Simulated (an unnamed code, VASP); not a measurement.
## CuF in VASP and in the unnamed code

POSCAR

```
CuF
1.0
    2.7625361970      0.0000000000      0.0000000000
   -1.3812680985      2.3924265254      0.0000000000
    0.0000000000      0.0000000000      6.4019833364
Cu F
2 2
Direct
    0.0000000000      0.0000000000      0.0000000000
    0.0000000000      0.0000000000      0.5000000000
    0.3333333333      0.6666666667      0.2500000000
    0.6666666667      0.3333333333      0.7500000000
```

Contents of INCAR.step1:

```
PREC = Accurate ; ENCUT = 520
EDIFF = 1E-5 ; ISMEAR = -1
SIGMA = 0.02 ; LREAL = False
LASPH = True ; NELM = 60
ALGO = Normal ; ISIF = 2
LWAVE = True ; NBANDS = 26
GGA = PE ; ISYM = 0
KPAR = 2
```

The input INCAR.step2:

```
PREC = Accurate ; ENCUT = 520
EDIFF = 1E-6 ; ISMEAR = -1
SIGMA = 0.02 ; LREAL = False
LASPH = True ; NELM = 60
ALGO = Normal ; ISIF = 2
LWAVE = False ; LCHARG = True
GGA = PE ; LHFCALC = True
HFSCREEN = 0.2079 ; PRECFOCK = Normal
LVHAR = True ; NBANDS = 26
ISTART = 1 ; ISYM = 0
KPAR = 2
```

File KPOINTS:

```
regular mesh
0
Gamma
  6 6 2
```

Input for the unnamed code:

```yaml
crystal:
  lattice:
    - [2.762536197, 0.0, 0.0]
    - [-1.3812680985, 2.3924265254, 0.0]
    - [0.0, 0.0, 6.4019833364]
  atoms:
    - { symbol: Cu, position: [0.0, 0.0, 0.0] }
    - { symbol: Cu, position: [0.0, 0.0, 0.5] }
    - { symbol: F, position: [0.3333333333, 0.6666666667, 0.25] }
    - { symbol: F, position: [0.6666666667, 0.3333333333, 0.75] }
  symmetry: { detect: false }
kpoints:
  mp_grid: { grid: [6, 6, 2] }
hamiltonian:
  xc: hse06
scf:
  occupations: { method: fermi_dirac, width: 0.02 }
  n_extra_bands: 5
output:
  forces: true
  stress: true
  eigenvalues: true
```

Alike in both runs: task single point; functional HSE06; k mesh 6 × 6 × 2; occupations fermi-dirac, width 0.02 eV; no spin polarisation.

```csv
,VASP,unnamed code
version,VASP 6.6.1,unnamed code
potentials or method,"VASP PAW PBE potentials, release 64 (Cu, F)",plane waves
plane-wave cutoff (eV),520,420
valence electrons in the cell,36,52
```

|  | VASP | unnamed code | unnamed code less VASP |
| --- | --- | --- | --- |
| gap on the k mesh at the Fermi level (eV) | 0.82 | 0.87 | +0.057 |
| pressure (GPa) | 3.3 | 3.2 | -0.01 |
| traceless stress, the component that is largest in VASP (GPa) | -3.40 | -4.01 | -0.614 |

The functional is the same, so the differences come from potentials, cutoffs and numerics. VASP's potentials hold 36 valence electrons a cell and the unnamed code's 52, so a difference there can come from the potentials and not from the codes. The unnamed code's warnings: hybrid solves reversed points apart, stress exchange threshold loose, stress scf threshold loose.

The k mesh is coarse, so the values compare programs but aren't converged.

Run times:

|  | VASP | unnamed code |
| --- | --- | --- |
| wall time | not given | 37 s |
| run on | 2 cores (one MPI rank each) | 4 threads |
| processor | AMD EPYC 7R13 (Zen 3) | Intel Xeon Platinum 8488C (Sapphire Rapids) |
| launch command | `mpirun -np 2 vasp_std > vasp.out` | `dft run input.yaml --threads 4 --pin off --max-ram 3686MiB --backend cpu --events-out ev --progress --plain --runs-dir out` |

Each run was timed once on a host shared with other jobs, which can slow it. A run may also have computed things that aren't shown. The unnamed code was a development build.
